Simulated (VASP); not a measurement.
# KPrI4 (F-43m) in VASP: further runs, part 2 of 2

VASP 6.6.1. The steps go on from the part before.

### 3 Relaxation of cell and atoms, PBE

This run uses another cell than the first one, of 38.29 Å³/atom.

The input, INCAR:

```
PREC = Accurate ; ENCUT = 500
EDIFF = 1E-7 ; ISMEAR = 0
SIGMA = 0.15 ; LREAL = False
LASPH = True ; NELM = 200
ALGO = Normal ; ISIF = 3
LWAVE = False ; LCHARG = False
GGA = PE ; IBRION = 2
NSW = 36 ; EDIFFG = -0.08
GGA_COMPAT = False ; NELMIN = 4
LMAXMIX = 6
```

The input, KPOINTS:

```
Automatic mesh
0
Gamma
  2 2 2
```

The input, POSCAR:

```
KPrI4
1.0
    0.0000000000      4.8610400100      4.8610400100
    4.8610400100      0.0000000000      4.8610400100
    4.8610400100      4.8610400100      0.0000000000
K Pr I
1 1 4
Direct
    0.0000000000      0.0000000000      0.0000000000
    0.2500000000      0.2500000000      0.2500000000
    0.1309999200      0.6230000300      0.6230000300
    0.6230000300      0.6230000300      0.6230000300
    0.6230000300      0.1309999200      0.6230000300
    0.6230000300      0.6230000300      0.1309999200
```

Potentials or basis: VASP PAW PBE potentials, release 64 (K_sv, Pr_3, I), 4f in core.

Run with:

```
cat potpaw_PBE.64/K_sv/POTCAR potpaw_PBE.64/Pr_3/POTCAR potpaw_PBE.64/I/POTCAR > POTCAR
mpirun -np 1 vasp_std > vasp.out
```

OUTCAR:

```text
PREC = Accurate
   ENCUT = 500
   EDIFF = 1E-7
   ISMEAR = 0
   LREAL = False
   LASPH = True
   NELM = 200
   ISIF = 3
   GGA = PE
   IBRION = 2
   NSW = 36
   EDIFFG = -0.08
   NELMIN = 4

 ion  position               nearest neighbor table
   1  0.000  0.000  0.000-
   2  0.250  0.250  0.250-
   3  0.131  0.623  0.623-   4 3.38   5 3.38   6 3.38   5 3.49   6 3.49   4 3.49
   4  0.623  0.623  0.623-   3 3.38   5 3.38   6 3.38   3 3.49   5 3.49   6 3.49
   5  0.623  0.131  0.623-   3 3.38   4 3.38   6 3.38   3 3.49   6 3.49   4 3.49
   6  0.623  0.623  0.131-   3 3.38   4 3.38   5 3.38   5 3.49   3 3.49   4 3.49

  LATTYP: Found a face centered cubic cell.
 ALAT       =     9.7220800200

  Lattice vectors:

 A1 = (   0.0000000000,   4.8610400100,   4.8610400100)
 A2 = (   4.8610400100,   0.0000000000,   4.8610400100)
 A3 = (   4.8610400100,   4.8610400100,   0.0000000000)

Analysis of symmetry for initial positions (statically):
=====================================================================
 Subroutine PRICEL returns:
 Original cell was already a primitive cell.

 Routine SETGRP: Setting up the symmetry group for a
 face centered cubic supercell.

[... 141 lines left out ...]
   NGX = 25   NGY = 25   NGZ = 25

--------------------------------------- Ionic step        1  -------------------------------------------

 number of electron      47.9999999 magnetization

 Free energy of the ion-electron system (eV)
  ---------------------------------------------------
  ext. energy  EPLUGINS =         0.00000000
  ---------------------------------------------------
  free energy    TOTEN  =       -12.46923740 eV

  energy without entropy =      -12.35753705  energy(sigma->0) =      -12.41338722

------------------------ aborting loop because EDIFF is reached ----------------------------------------

  FORCE on cell =-STRESS in cart. coord.  units (eV):
  Direction    XX          YY          ZZ          XY          YZ          ZX
  --------------------------------------------------------------------------------------
  -------------------------------------------------------------------------------------
  Total        3.3599008      3.3599008      3.3599008      0.0000000      0.0000000      0.0000000
  in kB       23.4325445     23.4325445     23.4325445      0.0000000      0.0000000      0.0000000
  external PRESSURE =      23.4325445 kB  Pullay stress =       0.0000000 kB
[... 67 lines left out ...]
--------------------------------------- Ionic step        3  -------------------------------------------

 number of electron      48.0000003 magnetization

 Free energy of the ion-electron system (eV)
  ---------------------------------------------------
  ext. energy  EPLUGINS =         0.00000000
  ---------------------------------------------------
  free energy    TOTEN  =       -12.66200491 eV

  energy without entropy =      -12.54450986  energy(sigma->0) =      -12.60325738

 E-fermi :   3.4028     XC(G=0):  -8.0254

 val. band max:        3.3846695441   @ k =   0.5000   0.0000   0.0000
 cond. band min:       3.4726052528   @ k =   0.0000   0.0000   0.0000
 fundamental gap:      0.0879357087
 Fermi energy:         3.4027952574

 k-point     1 :       0.0000    0.0000    0.0000
  band No.  band energies     occupation
      1     -35.6232      2.00000
      2     -28.2649      2.00000
      3     -17.4194      2.00000
      4     -17.4194      2.00000
      5     -17.4194      2.00000
      6     -11.7353      2.00000
[... 115 lines left out ...]
  FREE ENERGIE OF THE ION-ELECTRON SYSTEM (eV)
  ---------------------------------------------------
  free  energy   TOTEN  =       -12.6620049076 eV

  energy  without entropy=      -12.5445098614  energy(sigma->0) =      -12.60325738

 reached required accuracy - stopping structural energy minimisation
```

Run time: 2.1 min. Hardware: 1 thread of Intel Xeon Platinum 8488C (Sapphire Rapids), shared host; peak memory 0.37 GiB.

What came out:

```yaml
Free_energy: -12.6620 eV
Relaxed_volume: 42.76 Å³/atom
Relaxed_cell: a = 7.133 Å, b = 7.133 Å, c = 7.133 Å, α = 60.00°, β = 60.00°, γ = 60.00°
Space_group_after_relaxing_to_0.1_Å: F-43m (No. 216)
Energy_gained_by_relaxing: 32.1 meV/atom
Ionic_steps: 3
Pressure_after_relaxing: -0.1 GPa
Largest_force_after_relaxing: 0.012 eV/Å
Band_gap_on_the_k_mesh: zero (bands 24 and 25 overlap by 0.09 eV)
```

Forces in eV/Å, atoms in the order of the input:
```
K    0.000  0.000  0.000
Pr   0.000  0.000  0.000
I    0.007 -0.007 -0.007
I    0.007  0.007  0.007
I   -0.007  0.007 -0.007
I   -0.007 -0.007  0.007
```

The path:
```csv
step,energy change (eV),largest force (eV/Å),pressure (GPa),volume (Å³)
1,0.0000,0.3989,2.34,229.73
2,-0.1807,0.0977,0.50,248.86
3,-0.1928,0.0118,-0.05,256.58
```

Final structure:
```
K Pr I
1.0
     0.00000    5.04350    5.04350
     5.04350    0.00000    5.04350
     5.04350    5.04350    0.00000
K Pr I
1 1 4
Direct
  0.00000 0.00000 0.00000
  0.25000 0.25000 0.25000
  0.12627 0.62458 0.62458
  0.62458 0.62458 0.62458
  0.62458 0.12627 0.62458
  0.62458 0.62458 0.12627
```

Levels at points of the mesh, in eV from the Fermi level:
| k point | band 21 | band 22 | band 23 | band 24 | band 25 | band 26 | band 27 | band 28 |
| --- | --- | --- | --- | --- | --- | --- | --- | --- |
| (0.00, 0.00, 0.00) | -0.81 | -0.56 | 0.07 | 0.07 | 0.07 | 0.47 | 0.47 | 0.47 |
| (0.50, 0.00, 0.00) | -2.27 | -0.79 | -0.13 | -0.13 | -0.02 | 0.65 | 0.65 | 0.78 |
| (0.50, 0.50, 0.00) | -2.30 | -2.30 | -0.21 | -0.21 | 0.31 | 0.36 | 0.36 | 0.45 |

Caveat: the k points lie up to 0.54 Å⁻¹ apart in the final cell; spin-orbit coupling is left out, which moves the levels of the heavy elements; the 4f electrons are frozen in the core, so they carry no moment and show no levels; the run has no spin polarisation.

### 4 Relaxation of cell and atoms, PBE

This run uses another cell than the first one, of 41.43 Å³/atom.

The input, INCAR:

```
PREC     = Accurate       # precision mode
ENCUT    = 500            # plane-wave cutoff, eV
EDIFF    = 1E-7           # SCF threshold, eV
ISMEAR   = 0              # smearing method
SIGMA    = 0.15           # smearing width, eV
LREAL    = F              # projectors in reciprocal space
LASPH    = T              # aspherical terms in the spheres
NELM     = 200            # most SCF steps
ALGO     = Normal         # electronic algorithm
ISIF     = 3              # what is computed and relaxed
LWAVE    = F              # write WAVECAR
LCHARG   = F              # write CHGCAR
GGA      = PE             # functional
IBRION   = 2              # ionic algorithm
NSW      = 36             # ionic steps
EDIFFG   = -0.08          # ionic threshold
GGA_COMPAT= F            
NELMIN   = 4            
LMAXMIX  = 6              # l up to which the mixer works
```

KPOINTS is that of step 3.

The input, POSCAR:

```
KPrI4
1.0
    0.0000000000      4.9905011500      4.9905011500
    4.9905011500      0.0000000000      4.9905011500
    4.9905011500      4.9905011500      0.0000000000
K Pr I
1 1 4
Direct
    0.7500000000      0.7500000000      0.7500000000
    0.0000000000      0.0000000000      0.0000000000
    0.8749721900      0.3750092700      0.3750092700
    0.3750092700      0.3750092700      0.3750092700
    0.3750092700      0.8749721900      0.3750092700
    0.3750092700      0.3750092700      0.8749721900
```

Run with:

```
cat potpaw_PBE.64/K_sv/POTCAR potpaw_PBE.64/Pr_3/POTCAR potpaw_PBE.64/I/POTCAR > POTCAR
mpirun -np 1 vasp_std > vasp.out
```

Wall time 1.8 min (1 thread of Intel Xeon Platinum 8488C (Sapphire Rapids), shared host); peak memory 0.42 GiB.

It converged, with:

```yaml
Free_energy: -12.6617 eV
Relaxed_volume: 42.24 Å³/atom
Relaxed_cell: a = 7.103 Å, b = 7.103 Å, c = 7.103 Å, α = 60.00°, β = 60.00°, γ = 60.00°
Space_group_after_relaxing_to_0.1_Å: F-43m (No. 216)
Energy_gained_by_relaxing: 1.8 meV/atom
Ionic_steps: 2
Pressure_after_relaxing: 0.2 GPa
Band_gap_on_the_k_mesh: zero (bands 24 and 25 overlap by 0.10 eV)
```

The path:
```tsv
step	energy change (eV)	largest force (eV/Å)	pressure (GPa)	volume (Å³)
1	0.0000	0.0633	0.52	248.58
2	-0.0107	0.0313	0.16	253.41
```

Final structure:
```
CELL_PARAMETERS angstrom
0.00000 5.02265 5.02265
5.02265 0.00000 5.02265
5.02265 5.02265 0.00000
ATOMIC_POSITIONS crystal
K 0.75000 0.75000 0.75000
Pr 0.00000 0.00000 0.00000
I 0.87550 0.37483 0.37483
I 0.37483 0.37483 0.37483
I 0.37483 0.87550 0.37483
I 0.37483 0.37483 0.87550
```

Levels at points of the mesh, in eV from the Fermi level:
```csv
k point,band 20,band 21,band 22,band 23,band 24,band 25,band 26,band 27,band 28
"(0.00, 0.00, 0.00)",-0.81,-0.81,-0.56,0.08,0.08,0.08,0.48,0.48,0.48
"(0.50, 0.00, 0.00)",-2.42,-2.31,-0.79,-0.13,-0.13,-0.02,0.67,0.67,0.79
"(0.50, 0.50, 0.00)",-2.36,-2.34,-2.34,-0.21,-0.21,0.32,0.37,0.37,0.47
```

Caveat: the k points lie up to 0.54 Å⁻¹ apart in the final cell; spin-orbit coupling is left out, which moves the levels of the heavy elements; the 4f electrons are frozen in the core, so they carry no moment and show no levels; the run has no spin polarisation. Spin polarisation is off, so any magnetic state and its effect on volume and gap are missing.

### 5 Overview

```csv
task,cell,gap on the mesh (eV),pressure (GPa),relaxed volume (Å³/atom)
single point,"a = 7.244 Å, angles 60.0°, 6 atoms, atomic positions A",none,-0.8,-
relaxation of cell and atoms,"relaxed from a = 6.875 Å, angles 60.0°, 6 atoms, atomic positions B",none,-0.1,42.76
relaxation of cell and atoms,"relaxed from a = 7.058 Å, angles 60.0°, 6 atoms, atomic positions A",none,0.2,42.24
```

Alike in all rows: level PBE; potentials or basis VASP PAW PBE potentials, release 64 (K_sv, Pr_3, I), 4f in core; no spin polarisation; k mesh 2 × 2 × 2; cutoff (eV) 500; smearing gaussian 0.15 eV.

Caveats: all runs use coarse meshes; spin-orbit coupling is left out, which moves the levels of the heavy elements; the 4f electrons are frozen in the core, so they carry no moment and show no levels; the run has no spin polarisation.

Absolute energies hang on the potentials; compare differences alone.
